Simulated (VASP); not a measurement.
Input of a VASP 6.6.1 run:

Contents of INCAR:

```
PREC = Accurate ; ENCUT = 520
EDIFF = 1E-6 ; ISMEAR = -1
SIGMA = 0.1 ; LREAL = F
LASPH = T ; NELM = 80
ALGO = Normal ; ISIF = 2
LWAVE = F ; LCHARG = F
GGA = PS ; IVDW = 12
NBANDS = 16
```

Contents of KPOINTS:

```
Automatic mesh
0
Gamma
  10 10 10
```

The input POSCAR:

```
CuS
1.0
    0.0000000000      2.5800300000      2.5800300000
    2.5800300000      0.0000000000      2.5800300000
    2.5800300000      2.5800300000      0.0000000000
Cu S
1 1
Direct
    0.2596898098      0.2403101902      0.2596898098
    0.0000000000      0.0000000000      0.0000000000
```

Potentials or basis: VASP PAW PBE potentials, release 64 (Cu, S).

Command:

```bash
$ cat potpaw_PBE.64/Cu/POTCAR potpaw_PBE.64/S/POTCAR > POTCAR
$ mpirun -np 1 vasp_std > vasp.out
```

Problem. Estimate the pressure.

Solution. -4.4 GPa.

Problem. Predict the largest force.

Solution. 0.304 eV/Å.

Stress tensor (GPa, compression positive):
```
-4.36  0.00 -1.61
 0.00 -4.46  0.00
-1.61  0.00 -4.36
```

Caveat: the cell stands under tension; the PAW data sets were made with another functional, which shifts forces and pressure a little.

The PBEsol+D3(BJ) single point behind this (2 atoms in its input) took 2.5 min of wall time on one MPI rank of Intel Xeon 8259CL. The host was shared, so the time is rough.
